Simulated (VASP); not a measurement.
# Pb (I4/mmm) in VASP: single point with PBE

Aim: the single point of Pb with PBE.

Program: VASP 6.6.1. These are calculated values, not measurements. Logs are shortened: lines on timing, memory, paths and dates and some standing lists are left out, and cuts for length are marked.

## Step 1: The cell of the first run

Symmetry: I4/mmm, No. 139, tetragonal system. The conventional cell has a = 4.969 Å, b = 4.969 Å, c = 8.958 Å, α = 90.00°, β = 90.00°, γ = 90.00°. Within 4.4 Å of Pb (site symmetry -4m2) lie 8 Pb at 3.35 to 3.51 Å. Pb (site symmetry 4/mmm) has 8 Pb at 3.35 Å within 4.4 Å.

## Step 2: Single point, PBE

INCAR

```
SYSTEM = Pb
ALGO = Normal
EDIFF = 1E-7
ENCUT = 520
GGA = PE
ISIF = 2
ISMEAR = 0
LASPH = .True.
LCHARG = .True.
LELF = .True.
LREAL = .False.
LVHAR = .True.
LWAVE = .False.
NBANDS = 28
NELM = 100
PREC = Accurate
SIGMA = 0.1
```

KPOINTS

```
k-points
0
Gamma
  6 6 6
  0 0 0
```

POSCAR

```
Pb
1.0
   -2.4846653510      2.4846653510      4.4791230529
    2.4846653510     -2.4846653510      4.4791230529
    2.4846653510      2.4846653510     -4.4791230529
Pb
3
Direct
    0.7500000000      0.2500000000      0.5000000000
    0.2500000000      0.7500000000      0.5000000000
    0.5000000000      0.5000000000      0.0000000000
```

Potentials or basis: VASP PAW PBE potentials, release 64 (Pb_d).

Run with:

```console
cat potpaw_PBE.64/Pb_d/POTCAR > POTCAR
mpirun -np 1 vasp_std > vasp.out
```

OUTCAR:

```text
SYSTEM = Pb
   EDIFF = 1E-7
   ENCUT = 520
   GGA = PE
   ISIF = 2
   ISMEAR = 0
   LASPH = .True.
   LREAL = .False.
   NELM = 100
   PREC = Accurate

 ion  position               nearest neighbor table
   1  0.750  0.250  0.500-   3 3.35   3 3.35   3 3.35   3 3.35   2 3.51   2 3.51   2 3.51   2 3.51

   2  0.250  0.750  0.500-   3 3.35   3 3.35   3 3.35   3 3.35   1 3.51   1 3.51   1 3.51   1 3.51

   3  0.500  0.500  0.000-   2 3.35   1 3.35   2 3.35   1 3.35   1 3.35   2 3.35   1 3.35   2 3.35

  LATTYP: Found a body centered tetragonal cell.
 ALAT       =     4.9693307020
 C/A-ratio  =     1.8027067714

  Lattice vectors:

 A1 = (  -2.4846653510,   2.4846653510,   4.4791230529)
 A2 = (   2.4846653510,  -2.4846653510,   4.4791230529)
 A3 = (   2.4846653510,   2.4846653510,  -4.4791230529)

Analysis of symmetry for initial positions (statically):
=====================================================================
 Subroutine PRICEL returns:
 Original cell was already a primitive cell.

 Routine SETGRP: Setting up the symmetry group for a
 body centered tetragonal supercell.

 Subroutine GETGRP returns: Found 16 space group operations
 (whereof 16 operations were pure point group operations)
 out of a pool of 16 trial point group operations.

The static configuration has the point symmetry D_4h.

Analysis of symmetry for dynamics (positions and initial velocities):
=====================================================================
 Subroutine PRICEL returns:
 Original cell was already a primitive cell.

 Routine SETGRP: Setting up the symmetry group for a
 body centered tetragonal supercell.

 Subroutine GETGRP returns: Found 16 space group operations
 (whereof 16 operations were pure point group operations)
 out of a pool of 16 trial point group operations.

The dynamic configuration has the point symmetry D_4h.

 Subroutine INISYM returns: Found 16 space group operations
 (whereof 16 operations are pure point group operations),
 and found     1 'primitive' translations

----------------------------------------------------------------------------------------

                                     Primitive cell

  volume of cell :     110.6086

[... 84 lines left out ...]
   ISPIN  =      1    spin polarized calculation?
   LNONCOLLINEAR =      F non collinear calculations
   LSORBIT =      F    spin-orbit coupling
   LASPH  =      T    aspherical Exc in radial PAW
   ENCUT  =  520.0 eV  38.22 Ry    6.18 a.u.  10.59 10.59 10.59*2*pi/ulx,y,z
   NELM   =    100;   NELMIN=  2; NELMDL= -5     # of ELM steps
   EDIFF  = 0.1E-06   stopping-criterion for ELM
   LREAL  =      F    real-space projection
   EDIFFG = 0.1E-05   stopping-criterion for IOM
   NSW    =      0    number of steps for IOM
   IBRION =     -1    ionic relax: 0-MD 1-quasi-New 2-CG
   NFREE  =      0    steps in history (QN), initial steepest desc. (CG)
   ISIF   =      2    stress and relaxation
   ISYM   =      2    0-nonsym 1-usesym 2-fastsym
   POTIM  = 0.5000    time-step for ionic-motion
   TEBEG  =    0.0;   TEEND  =   0.0 temperature during run
   PSTRESS=    0.0 pullay stress
   NELECT =      42.0000    total number of electrons
   NUPDOWN=      -1.0000    fix difference up-down
   EMIN   =  10.00;   EMAX   =-10.00  energy-range for DOS
   EFERMI =   0.00;   METHOD = LEGACY
   ISMEAR =     0;   SIGMA  =   0.10  broadening in eV -4-tet -1-fermi 0-gaus
   EFERMI_NEDOS =   21; number of points for ismear=-14 and -15
   IALGO  =     38    algorithm
   IMIX   =      4    mixing-type and parameters
     AMIX     =   0.40;   BMIX     =  1.00
     AMIX_MAG =   1.60;   BMIX_MAG =  1.00
  volume/ion in A,a.u.               =      36.87       248.81
  Fermi-wavevector in a.u.,A,eV,Ry     =   1.185482  2.240236 19.121190  1.405368
  Thomas-Fermi vector in A             =   2.321675
   LORBIT       =      0    0 simple, 1 ext, 2 COOP (PROOUT), +10 PAW based schemes
   GGA     = PE    functional components
   LHFCALC =     F    Hartree Fock is set to
   AEXX    =    0.0000 exact exchange contribution
   IVDW    =     0    specifies the selected vdW correction
   LEPSILON=     F    determine dielectric tensor
   LRPA    =     F    only Hartree local field effects (RPA)
 non-spin polarized calculation
 Gauss-broadening in eV      SIGMA  =   0.10
  energy-cutoff  :      520.00
  volume of cell :      110.61
 maximum number of plane-waves:      3004
   NGX = 21   NGY = 21   NGZ = 21

 number of electron      42.0000007 magnetization

 Free energy of the ion-electron system (eV)
  ---------------------------------------------------
  ext. energy  EPLUGINS =         0.00000000
  ---------------------------------------------------
  free energy    TOTEN  =       -10.38777803 eV

  energy without entropy =      -10.38016100  energy(sigma->0) =      -10.38396952

 E-fermi :   5.1215     XC(G=0):  -9.0744

 val. band max:        5.1071455303   @ k =  -0.1667   0.1667   0.1667
 cond. band min:       5.1286359639   @ k =  -0.1667   0.1667   0.1667
 fundamental gap:      0.0214904335
 Fermi energy:         5.1215374325

 k-point     1 :       0.0000    0.0000    0.0000
  band No.  band energies     occupation
      1     -11.9208      2.00000
      2     -11.8519      2.00000
      3     -11.8051      2.00000
      4     -11.7924      2.00000
      5     -11.7924      2.00000
      6     -11.7692      2.00000
[... 733 lines left out ...]
     27       9.2260      0.00000
     28      11.6233      0.00000

 [... further k-points ...]

------------------------ aborting loop because EDIFF is reached ----------------------------------------

  FORCE on cell =-STRESS in cart. coord.  units (eV):
  Direction    XX          YY          ZZ          XY          YZ          ZX
  --------------------------------------------------------------------------------------
  -------------------------------------------------------------------------------------
  Total       -0.0536857     -0.0536857     -0.0736485      0.0000000      0.0000000      0.0000000
  in kB       -0.7776437     -0.7776437     -1.0668063      0.0000000      0.0000000      0.0000000
  external PRESSURE =      -0.8740312 kB  Pullay stress =       0.0000000 kB

 VOLUME and BASIS-vectors are now :
 -----------------------------------------------------------------------------
  energy-cutoff  :      520.00
  volume of cell :      110.61
      direct lattice vectors                 reciprocal lattice vectors
    -2.484665351  2.484665351  4.479123053     0.000000000  0.201234343  0.111628994
     2.484665351 -2.484665351  4.479123053     0.201234343  0.000000000  0.111628994
     2.484665351  2.484665351 -4.479123053     0.201234343  0.201234343  0.000000000

 POSITION                                       TOTAL-FORCE (eV/Angst)
 -----------------------------------------------------------------------------------
      0.00000      2.48467      2.23956        -0.000000     -0.000000     -0.000000
      2.48467      0.00000      2.23956         0.000000      0.000000      0.000000
      0.00000      0.00000      4.47912         0.000000      0.000000     -0.000000
 -----------------------------------------------------------------------------------
    total drift:                               -0.000000      0.000000      0.000000

  FREE ENERGIE OF THE ION-ELECTRON SYSTEM (eV)
  ---------------------------------------------------
  free  energy   TOTEN  =       -10.3877780313 eV

  energy  without entropy=      -10.3801610008  energy(sigma->0) =      -10.38396952
```

OSZICAR:

```text
N       E                     dE             d eps       ncg     rms          rms(c)
DAV:   1     0.482404377293E+03    0.48240E+03   -0.20701E+04  1680   0.170E+03
DAV:   2     0.314722277702E+02   -0.45093E+03   -0.44369E+03  1680   0.454E+02
DAV:   3    -0.884864437851E+01   -0.40321E+02   -0.39896E+02  2072   0.173E+02
DAV:   4    -0.103588675486E+02   -0.15102E+01   -0.15090E+01  1932   0.403E+01
DAV:   5    -0.104245013959E+02   -0.65634E-01   -0.65632E-01  2140   0.757E+00    0.109E+00
DAV:   6    -0.103929154838E+02    0.31586E-01   -0.54637E-02  2424   0.503E+00    0.606E-01
DAV:   7    -0.103866965441E+02    0.62189E-02   -0.70724E-02  2252   0.333E+00    0.205E-01
DAV:   8    -0.103872669568E+02   -0.57041E-03   -0.14781E-02  2008   0.242E+00    0.121E-01
DAV:   9    -0.103876119501E+02   -0.34499E-03   -0.88724E-04  2052   0.545E-01    0.423E-02
DAV:  10    -0.103877510612E+02   -0.13911E-03   -0.34980E-04  1812   0.195E-01    0.147E-02
DAV:  11    -0.103877765030E+02   -0.25442E-04   -0.71704E-05  1944   0.185E-01    0.714E-03
DAV:  12    -0.103877771316E+02   -0.62866E-06   -0.28561E-05  1924   0.116E-01    0.498E-03
DAV:  13    -0.103877782263E+02   -0.10947E-05   -0.10081E-05  2156   0.564E-02    0.354E-03
DAV:  14    -0.103877782176E+02    0.86848E-08   -0.30112E-06  1976   0.334E-02    0.136E-03
DAV:  15    -0.103877778897E+02    0.32791E-06   -0.60827E-07  1988   0.106E-02    0.788E-04
DAV:  16    -0.103877780018E+02   -0.11207E-06   -0.41966E-08   920   0.389E-03    0.163E-04
DAV:  17    -0.103877780313E+02   -0.29521E-07   -0.22943E-08   864   0.240E-03
   1 F= -.10387778E+02 E0= -.10383970E+02  d E =-.761703E-02
```

stdout:

```text
POSCAR found type information on POSCAR Pb
 POSCAR found :  1 types and       3 ions
 scaLAPACK will be used
 LDA part: xc-table for (Slater+PW92), standard interpolation
 POSCAR, INCAR and KPOINTS ok, starting setup
 FFT: planning ... GRIDC
 FFT: planning ... GRID_SOFT
 FFT: planning ... GRID
 WAVECAR not read
 entering main loop
```

It took 73 s on 1 thread of Intel Xeon Platinum 8488C (Sapphire Rapids), shared host; peak memory 0.28 GiB.

Results:

- Free energy: -10.3878 eV
- Pressure: -0.1 GPa
- Band gap on the k mesh: zero (band 21 reaches 5.93 eV, above the bottom of band 22 at 4.75 eV)

Levels at points of the mesh, in eV from the Fermi level:
```csv
k point,band 17,band 18,band 19,band 20,band 21,band 22,band 23,band 24,band 25,band 26
"(0.00, 0.00, 0.00)",-6.33,-5.63,-1.62,-0.85,-0.85,0.52,0.52,0.75,2.83,4.17
"(0.50, 0.00, 0.00)",-8.60,-6.54,-2.02,-0.73,-0.33,0.40,0.74,2.49,3.73,4.15
"(0.50, 0.50, 0.00)",-8.27,-7.78,-3.42,-2.61,-1.48,1.78,1.90,3.63,4.80,5.60
"(0.50, 0.50, 0.50)",-8.60,-6.58,-2.34,-2.34,0.15,3.07,3.27,4.12,4.12,4.40
```

Caveat: spin-orbit coupling is left out, which moves the levels of the heavy elements.
